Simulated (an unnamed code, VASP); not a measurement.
# Two plane-wave programs on SiGeTe2S2

```
Si Ge Te S
1.0
     5.00279    0.00000    0.00000
     0.00000    5.00279    0.00000
     0.00000    0.00000    8.67344
Si Ge Te S
1 1 2 2
Cartesian
  2.5014 2.5014 4.3367
  0.0000 0.0000 4.3367
  0.0000 0.0000 7.3418
  0.0000 0.0000 1.3316
  0.0000 2.5014 4.3367
  2.5014 0.0000 4.3367
```

Alike in both runs: functional PBE; k mesh 4 × 4 × 4; occupations gaussian, width 0.1 eV; no spin polarisation.

The unnamed code relaxed the structure, and its values are those at the end. VASP's run is a single point on that final structure, the one shown.

|  | VASP | unnamed code |
| --- | --- | --- |
| version | VASP 6.6.1 | unnamed code |
| potentials or method | VASP PAW PBE potentials, release 64 (Si, Ge_d, Te, S) | scalar-relativistic, plane waves, PAW |
| plane-wave cutoff (eV) | 520 | 420 |
| valence electrons in the cell | 42 | 62 |

```csv
,VASP,unnamed code,unnamed code less VASP
gap on the k mesh at the Fermi level (eV),none,none,-
pressure (GPa),0.0,0.0,0.00
rms of the force components (eV/Å),0.013,0.009,-0.0033
```

A gap of «none» marks a metal or a gap that the smearing closes. With one functional, cell and mesh, what is left measures potentials, basis and numerics. VASP's potentials hold 42 valence electrons a cell and the unnamed code's 62, so a difference there can come from the potentials and not from the codes.

Spin-orbit coupling is off throughout.

Time and hardware:

- unnamed code: 125 s of wall time on 1 thread of an Arm Neoverse V1, started by `dft run input.yaml --threads 1 --pin off --max-ram 2560MiB --backend cpu --events-out ev --progress --plain --runs-dir out`.

Each time is that of a single run on a host shared with other jobs, which can slow it. The unnamed code's time covers its whole relaxation, of 13 steps. The unnamed code was a development build.
